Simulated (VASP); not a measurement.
# NiMoIrPdW (P3m1) in VASP: notebook

NiMoIrPdW is run at these levels: PBE, LDA, PBE+D3(BJ), r2SCAN+rVV10; tasks: single point.

Program: VASP 6.6.1. These are calculated values, not measurements. Logs are shortened: lines on timing, memory, paths and dates and some standing lists are left out, and cuts for length are marked.

### Step 1. The cell of the first run

It takes space group P3m1 (No. 156, trigonal). Conventional cell: a = 2.765 Å, b = 2.765 Å, c = 11.043 Å, α = 90.00°, β = 90.00°, γ = 120.00°. Ni (site symmetry 3m) has 3 Mo at 2.60 Å and 3 Pd at 2.71 Å and 6 Ni at 2.77 Å within 3.4 Å. Within 3.4 Å of Mo (site symmetry 3m) lie 3 Ni at 2.60 Å and 6 Mo at 2.77 Å and 3 Ir at 2.82 Å. Pd (site symmetry 3m) has 3 Ni at 2.71 Å and 3 W at 2.75 Å and 6 Pd at 2.77 Å within 3.6 Å. Within 3.6 Å of Ir (site symmetry 3m) lie 3 W at 2.75 Å and 6 Ir at 2.77 Å and 3 Mo at 2.82 Å. W (site symmetry 3m) has 3 Pd at 2.75 Å and 3 Ir at 2.75 Å and 6 W at 2.77 Å within 3.6 Å.

### Step 2. Single point, PBE, collinear spin, ferromagnetic start

Contents of INCAR:

```
ALGO     = Fast           # electronic algorithm
EDIFF    = 1E-6           # SCF threshold, eV
ENCUT    = 520            # plane-wave cutoff, eV
GGA      = PE             # functional
ISIF     = 2              # what is computed and relaxed
ISMEAR   = -1             # smearing method
ISPIN    = 2              # spin polarisation
LASPH    = True           # aspherical terms in the spheres
LCHARG   = False          # write CHGCAR
LMAXMIX  = 4              # l up to which the mixer works
LORBIT   = 11             # projections on sites
LREAL    = False          # projectors in reciprocal space
LWAVE    = False          # write WAVECAR
MAGMOM   = 1 1 0 0.6 0    # initial moments
NBANDS   = 40             # bands
NELM     = 150            # most SCF steps
PREC     = Accurate       # precision mode
SIGMA    = 0.05           # smearing width, eV
```

Contents of KPOINTS:

```
k-points
0
Gamma
  8 8 2
```

Contents of POSCAR:

```
NiMoIrPdW
1.0
    2.7652270815      0.0000000000      0.0000000000
   -1.3826135408      2.3947568998      0.0000000000
    0.0000000000      0.0000000000     11.0425132128
Ni Mo Pd Ir W
1 1 1 1 1
Direct
    0.3333333333      0.6666666667      0.5966676095
    0.0000000000      0.0000000000      0.4105097351
    0.6666666667      0.3333333333      0.7951490488
    0.6666666667      0.3333333333      0.2000861390
    0.3333333333      0.6666666667      0.9975874675
```

Potentials or basis: VASP PAW PBE potentials, release 64 (Ni, Mo_sv, Pd, Ir, W_sv).

Run with:

```
$ cat potpaw_PBE.64/Ni/POTCAR potpaw_PBE.64/Mo_sv/POTCAR potpaw_PBE.64/Pd/POTCAR potpaw_PBE.64/Ir/POTCAR potpaw_PBE.64/W_sv/POTCAR > POTCAR
$ mpirun -np 1 vasp_std > vasp.out
```

OUTCAR:

```text
EDIFF = 1E-6
   ENCUT = 520
   GGA = PE
   ISIF = 2
   ISMEAR = -1
   ISPIN = 2
   LASPH = True
   LORBIT = 11
   LREAL = False
   NELM = 150
   PREC = Accurate

 ion  position               nearest neighbor table
   1  0.333  0.667  0.597-   2 2.60   2 2.60   2 2.60   3 2.71   3 2.71   3 2.71
   2  0.000  0.000  0.411-   1 2.60   1 2.60   1 2.60   4 2.82   4 2.82   4 2.82
   3  0.667  0.333  0.795-   1 2.71   1 2.71   1 2.71   5 2.75   5 2.75   5 2.75
   4  0.667  0.333  0.200-   5 2.75   5 2.75   5 2.75   2 2.82   2 2.82   2 2.82
   5  0.333  0.667  0.998-   3 2.75   3 2.75   3 2.75   4 2.75   4 2.75   4 2.75

  LATTYP: Found a hexagonal cell.
 ALAT       =     2.7652270815
 C/A-ratio  =     3.9933477025

  Lattice vectors:

 A1 = (   2.7652270815,   0.0000000000,   0.0000000000)
 A2 = (  -1.3826135408,   2.3947568998,   0.0000000000)
 A3 = (   0.0000000000,   0.0000000000,  11.0425132128)

Analysis of symmetry for initial positions (statically):
=====================================================================
 Subroutine PRICEL returns:
 Original cell was already a primitive cell.

 Routine SETGRP: Setting up the symmetry group for a
 hexagonal supercell.

 Subroutine GETGRP returns: Found  6 space group operations
 (whereof  6 operations were pure point group operations)
 out of a pool of 24 trial point group operations.

The static configuration has the point symmetry C_3v.

Analysis of symmetry for dynamics (positions and initial velocities):
=====================================================================
 Subroutine PRICEL returns:
 Original cell was already a primitive cell.

 Routine SETGRP: Setting up the symmetry group for a
 hexagonal supercell.

 Subroutine GETGRP returns: Found  6 space group operations
 (whereof  6 operations were pure point group operations)
 out of a pool of 24 trial point group operations.

The dynamic configuration has the point symmetry C_3v.

Analysis of structural, dynamic, and magnetic symmetry:
=====================================================================
 Subroutine PRICEL returns:
 Original cell was already a primitive cell.

 Routine SETGRP: Setting up the symmetry group for a
 hexagonal supercell.

 Subroutine GETGRP returns: Found  6 space group operations
[... 130 lines left out ...]
   LHFCALC =     F    Hartree Fock is set to
   AEXX    =    0.0000 exact exchange contribution
   IVDW    =     0    specifies the selected vdW correction
   LEPSILON=     F    determine dielectric tensor
   LRPA    =     F    only Hartree local field effects (RPA)
 spin polarized calculation
 RMM-DIIS sequential band-by-band and
  energy-cutoff  :      520.00
  volume of cell :       73.12
 maximum number of plane-waves:      1988
 NGX is ok and might be reduce to    24

 number of electron      56.9999996 magnetization       0.0000991

 number of electron      56.9999996 magnetization      -0.0002290

 Free energy of the ion-electron system (eV)
  ---------------------------------------------------
  ext. energy  EPLUGINS =         0.00000000
  ---------------------------------------------------
  free energy    TOTEN  =       -43.39921126 eV

  energy without entropy =      -43.35180120  energy(sigma->0) =      -43.37550623

 E-fermi :  10.4491     XC(G=0): -13.3324

 val. band max:       10.4455257037   @ k =   0.3750   0.2500   0.5000
 cond. band min:      10.4522568240   @ k =   0.3750   0.1250   0.0000
 fundamental gap:      0.0067311202
 Fermi energy:        10.4490545348

 spin component 1

 k-point     1 :       0.0000    0.0000    0.0000
  band No.  band energies     occupation
      1     -63.6667      1.00000
      2     -50.5992      1.00000
      3     -28.0511      1.00000
      4     -27.2340      1.00000
      5     -27.2340      1.00000
      6     -24.7705      1.00000
[... 849 lines left out ...]
     39      18.6916      0.00000
     40      18.7518      0.00000
 Fermi energy:        10.4490545348

 spin component 2

 k-point     1 :       0.0000    0.0000    0.0000
  band No.  band energies     occupation
      1     -63.6667      1.00000
      2     -50.5992      1.00000
      3     -28.0511      1.00000
      4     -27.2340      1.00000
      5     -27.2340      1.00000
      6     -24.7704      1.00000
[... 849 lines left out ...]
     39      18.6916      0.00000
     40      18.7519      0.00000

------------------------ aborting loop because EDIFF is reached ----------------------------------------

  FORCE on cell =-STRESS in cart. coord.  units (eV):
  Direction    XX          YY          ZZ          XY          YZ          ZX
  --------------------------------------------------------------------------------------
  -------------------------------------------------------------------------------------
  Total        0.1385755      0.1385755      0.0750627     -0.0000000      0.0000000     -0.0000000
  in kB        3.0362452      3.0362452      1.6446550     -0.0000000      0.0000000     -0.0000000
  external PRESSURE =       2.5723818 kB  Pullay stress =       0.0000000 kB

 VOLUME and BASIS-vectors are now :
 -----------------------------------------------------------------------------
  energy-cutoff  :      520.00
  volume of cell :       73.12
      direct lattice vectors                 reciprocal lattice vectors
     2.765227081  0.000000000  0.000000000     0.361633953  0.208789460  0.000000000
    -1.382613541  2.394756900  0.000000000     0.000000000  0.417578920  0.000000000
     0.000000000  0.000000000 11.042513213     0.000000000  0.000000000  0.090559095

 POSITION                                       TOTAL-FORCE (eV/Angst)
 -----------------------------------------------------------------------------------
     -0.00000      1.59650      6.58871         0.000000     -0.000000      0.021774
      0.00000      0.00000      4.53306         0.000000      0.000000     -0.012152
      1.38261      0.79825      8.78044        -0.000000      0.000000     -0.017858
      1.38261      0.79825      2.20945         0.000000      0.000000      0.024963
     -0.00000      1.59650     11.01587        -0.000000      0.000000     -0.016727
 -----------------------------------------------------------------------------------
    total drift:                                0.000000      0.000000     -0.000270

  FREE ENERGIE OF THE ION-ELECTRON SYSTEM (eV)
  ---------------------------------------------------
  free  energy   TOTEN  =       -43.3992112640 eV

  energy  without entropy=      -43.3518012025  energy(sigma->0) =      -43.37550623

 total charge

# of ion       s       p       d       tot
------------------------------------------
    1        0.462   0.394   8.311   9.168
    2        2.377   6.186   3.895  12.458
    3        0.534   0.559   8.478   9.571
    4        0.691   0.726   6.965   8.382
    5        2.411   6.310   3.346  12.067
--------------------------------------------------
tot          6.475  14.175  30.995  51.645

 magnetization (x)

# of ion       s       p       d       tot
------------------------------------------
    1       -0.000   0.000  -0.000  -0.000
    2        0.000   0.000  -0.000  -0.000
    3       -0.000  -0.000  -0.000  -0.000
    4        0.000   0.000   0.000   0.000
    5       -0.000  -0.000  -0.000  -0.000
--------------------------------------------------
tot         -0.000   0.000  -0.000  -0.000
```

It took 3.7 min on 1 thread of Intel Xeon Platinum 8488C (Sapphire Rapids), shared host; peak memory 0.33 GiB.

Results:

```yaml
Free_energy: -43.3992 eV
Pressure: 0.3 GPa
Largest_force: 0.025 eV/Å
Net_moment: 0.00 μB per cell
Valence_electrons_inside_the_program's_atomic_spheres: Ni 9.17; Mo 12.46; Pd 9.57; Ir 8.38; W 12.07
```

Forces on the atoms (eV/Å):
```
Ni   0.000  0.000  0.022
Mo   0.000  0.000 -0.012
Pd   0.000  0.000 -0.018
Ir   0.000  0.000  0.025
W    0.000  0.000 -0.017
```

Caveat: the moments typed at the start vanished in this run; spin-orbit coupling is left out, which moves the levels of the heavy elements.

### Step 3. Single point, LDA, collinear spin, ferromagnetic start

This run uses another cell than the first one, of 13.81 Å³/atom.

INCAR, as its differences from that of step 2:

```diff
@@ -3,3 +3,3 @@
 ENCUT    = 520            # plane-wave cutoff, eV
-GGA      = PE             # functional
+GGA      = CA             # functional
 ISIF     = 2              # what is computed and relaxed
@@ -8,3 +8,4 @@
 LASPH    = True           # aspherical terms in the spheres
-LCHARG   = False          # write CHGCAR
+LCHARG   = True           # write CHGCAR
+LELF     = True           # ELF
 LMAXMIX  = 4              # l up to which the mixer works
@@ -12,2 +13,3 @@
 LREAL    = False          # projectors in reciprocal space
+LVHAR    = True         
 LWAVE    = False          # write WAVECAR
```

KPOINTS is that of step 2.

Contents of POSCAR:

```
NiMoIrPdW
1.0
    2.7157872385      0.0000000000      0.0000000000
   -1.3578936192      2.3519407398      0.0000000000
    0.0000000000      0.0000000000     10.8115383406
Ni Mo Pd Ir W
1 1 1 1 1
Direct
    0.3333333333      0.6666666667      0.5979918198
    0.0000000000      0.0000000000      0.4123981662
    0.6666666667      0.3333333333      0.7932583328
    0.6666666667      0.3333333333      0.2003753449
    0.3333333333      0.6666666667      0.9959763363
```

Potentials or basis: VASP PAW LDA potentials, release 64 (Ni, Mo_sv, Pd, Ir, W_sv).

Run with:

```
$ cat potpaw_LDA.64/Ni/POTCAR potpaw_LDA.64/Mo_sv/POTCAR potpaw_LDA.64/Pd/POTCAR potpaw_LDA.64/Ir/POTCAR potpaw_LDA.64/W_sv/POTCAR > POTCAR
$ mpirun -np 1 vasp_std > vasp.out
```

Wall time 1.8 min (1 thread of AMD EPYC 7R13 (Zen 3), shared host); peak memory 0.21 GiB.

The run converged. Its results:

```
Free energy                                           : -49.6381 eV
Pressure                                              : 1.4 GPa
Largest force                                         : 0.061 eV/Å
Net moment                                            : 0.00 μB per cell
Valence electrons inside the program's atomic spheres : Ni 9.29; Mo 12.60; Pd 9.71; Ir 8.55; W 12.22
```

Forces in eV/Å, atoms in the order of the input:
```
Ni   0.000  0.000  0.033
Mo   0.000  0.000  0.023
Pd   0.000  0.000 -0.061
Ir   0.000  0.000  0.050
W    0.000  0.000 -0.045
```

Stress tensor (GPa, compression positive):
```
1.44 0.00 0.00
0.00 1.44 0.00
0.00 0.00 1.25
```

Levels at points of the mesh, in eV from the Fermi level:
Spin up:
```
           k point  band 24  band 25  band 26  band 27  band 28  band 29  band 30  band 31  band 32  band 33
(0.00, 0.00, 0.00)    -1.86    -1.63    -1.63    -1.13    -1.13    -0.91    -0.38    -0.38    -0.14     0.36
(0.50, 0.00, 0.00)    -0.54    -0.44    -0.41    -0.21     0.73     1.11     1.36     1.71     2.52     2.88
(0.00, 0.00, 0.50)    -1.80    -1.60    -1.53    -1.53    -1.40    -1.40    -0.24    -0.24     0.33     0.33
(0.50, 0.00, 0.50)    -0.92    -0.54    -0.43    -0.33     0.67     1.11     1.58     2.40     2.54     2.71
```
Spin down:
```
           k point  band 25  band 26  band 27  band 28  band 29  band 30  band 31  band 32
(0.00, 0.00, 0.00)    -1.63    -1.63    -1.13    -1.13    -0.91    -0.37    -0.37    -0.14
(0.50, 0.00, 0.00)    -0.44    -0.41    -0.21     0.73     1.11     1.36     1.71     2.52
(0.00, 0.00, 0.50)    -1.60    -1.53    -1.53    -1.40    -1.40    -0.24    -0.24     0.33
(0.50, 0.00, 0.50)    -0.54    -0.43    -0.33     0.67     1.11     1.58     2.40     2.54
```

Caveat: the moments typed at the start vanished in this run; spin-orbit coupling is left out, which moves the levels of the heavy elements.

(Continued in part 2 of 2.)
